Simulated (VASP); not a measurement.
Wanted: the native input for a VASP 6.6.1 run.

```yaml
Task: relaxation of cell and atoms
Functional: PBE
Potentials_or_basis: VASP PAW PBE potentials, release 64 (Ti_sv, Bi_d, O)
Cutoff: 600 eV
k_mesh: 6 × 6 × 12
Occupations: gaussian, width 0.1 eV
Spin: no spin polarisation
Dipole_correction: no
Further_INCAR_settings: ALGO = Normal; EDIFF = 1e-07; IBRION = 2; EDIFFG = -0.01; NSW = 100; ISIF = 3
```

The structure of Ti3BiO3 lies in POSCAR:

```
Ti3BiO3
1.0
    7.2898195116      0.0000000000      0.0000000000
   -3.6449097558      6.3131688860      0.0000000000
    0.0000000000      0.0000000000      2.8436369114
Ti Bi O
3 1 3
Direct
    0.5709627482      0.7854813741      0.5000000000
    0.2145186259      0.7854813741      0.5000000000
    0.2145186259      0.4290372518      0.5000000000
    0.0000000000      0.0000000000      0.0000000000
    0.4538531673      0.9077063346      0.0000000000
    0.0922936654      0.5461468327      0.0000000000
    0.4538531673      0.5461468327      0.0000000000
```

One way to write it, as run:

INCAR

```
SYSTEM = Ti3BiO3
PREC = Accurate
ENCUT = 600
EDIFF = 1E-7
ISMEAR = 0
SIGMA = 0.1
LREAL = .False.
LASPH = .True.
NELM = 60
ALGO = Normal
ISIF = 3
LWAVE = .False.
LCHARG = .False.
GGA = PE
IBRION = 2
NSW = 100
EDIFFG = -0.01
```

KPOINTS

```
Automatic mesh
0
Gamma
  6 6 12
  0 0 0
```

Potentials or basis: VASP PAW PBE potentials, release 64 (Ti_sv, Bi_d, O).

The run is started by

```bash
$ cat potpaw_PBE.64/Ti_sv/POTCAR potpaw_PBE.64/Bi_d/POTCAR potpaw_PBE.64/O/POTCAR > POTCAR
$ mpirun -np 1 vasp_std > vasp.out
```

Results of the run:

```
Relaxed volume                        : 18.54 Å³/atom
Relaxed cell                          : a = 7.251 Å, b = 7.251 Å, c = 2.851 Å, α = 90.00°, β = 90.00°, γ = 120.00°
Space group after relaxing (to 0.1 Å) : P-6m2 (No. 187)
Energy gained by relaxing             : 0.8 meV/atom
Ionic steps                           : 8
Pressure after relaxing               : 0.0 GPa
Largest force after relaxing          : 0.008 eV/Å
Band gap on the k mesh                : zero (an odd number of electrons rules out a gap without spin polarisation)
```

Caveat: spin-orbit coupling is left out, which moves the levels of the heavy elements; an odd number of electrons without spin polarisation forces a metal; a magnetic or distorted state may lie lower.

Wall time 33 min on 1 thread of Intel Xeon 6975P-C, with other jobs on the host, peak memory 0.5 GiB.
